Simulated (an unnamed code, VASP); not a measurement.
# Cs: VASP beside the unnamed code

File POSCAR:

```
Cs
1.0
   -3.1284650614      3.1284650614      3.1284650614
    3.1284650614     -3.1284650614      3.1284650614
    3.1284650614      3.1284650614     -3.1284650614
Cs
1
Direct
    0.0000000000      0.0000000000      0.0000000000
```

File INCAR.step1:

```
PREC = Accurate
ENCUT = 520
ISMEAR = 0
SIGMA = 0.1
LREAL = False
LASPH = True
NELM = 60
NBANDS = 10
GGA = PE
ALGO = Normal
EDIFF = 1E-4
LWAVE = True
LCHARG = False
```

File INCAR.step2:

```
PREC = Accurate
ENCUT = 520
EDIFF = 1E-6
ISMEAR = 0
SIGMA = 0.1
LREAL = False
LASPH = True
NELM = 60
ALGO = Normal
ISIF = 2
LWAVE = False
LCHARG = True
METAGGA = R2SCAN
LMIXTAU = True
LELF = True
LVHAR = True
NBANDS = 10
ISTART = 1
```

The input KPOINTS:

```
regular mesh
0
Gamma
  4 4 4
```

Input for the unnamed code:

```yaml
crystal:
  lattice:
    - [-3.1284650614, 3.1284650614, 3.1284650614]
    - [3.1284650614, -3.1284650614, 3.1284650614]
    - [3.1284650614, 3.1284650614, -3.1284650614]
  atoms:
    - { symbol: Cs, position: [0.0, 0.0, 0.0] }
basis:
  ecutwfc: 500
kpoints:
  mp_grid: { grid: [4, 4, 4] }
hamiltonian:
  xc: r2scan
scf:
  occupations: { method: gaussian, width: 0.1 }
  lower_state_search: "off"
output:
  forces: true
  stress: true
  eigenvalues: true
```

Alike in both runs: task single point; functional r2SCAN; k mesh 4 × 4 × 4; occupations gaussian, width 0.1 eV; no spin polarisation.

|  | VASP | unnamed code |
| --- | --- | --- |
| version | VASP 6.6.1 | unnamed code |
| potentials or method | VASP PAW PBE potentials, release 64 (Cs_sv) | scalar-relativistic, plane waves, PAW |
| plane-wave cutoff (eV) | 520 | 500 |
| valence electrons in the cell | 9 | 9 |

```tsv
	VASP	unnamed code	unnamed code less VASP
gap on the k mesh at the Fermi level (eV)	none	none	-
pressure (GPa)	0.1	0.1	+0.01
```

VASP's potentials were made for PBE, not for r2SCAN. A gap of «none» marks a metal or a gap that the smearing closes.

Spin-orbit coupling is off throughout.
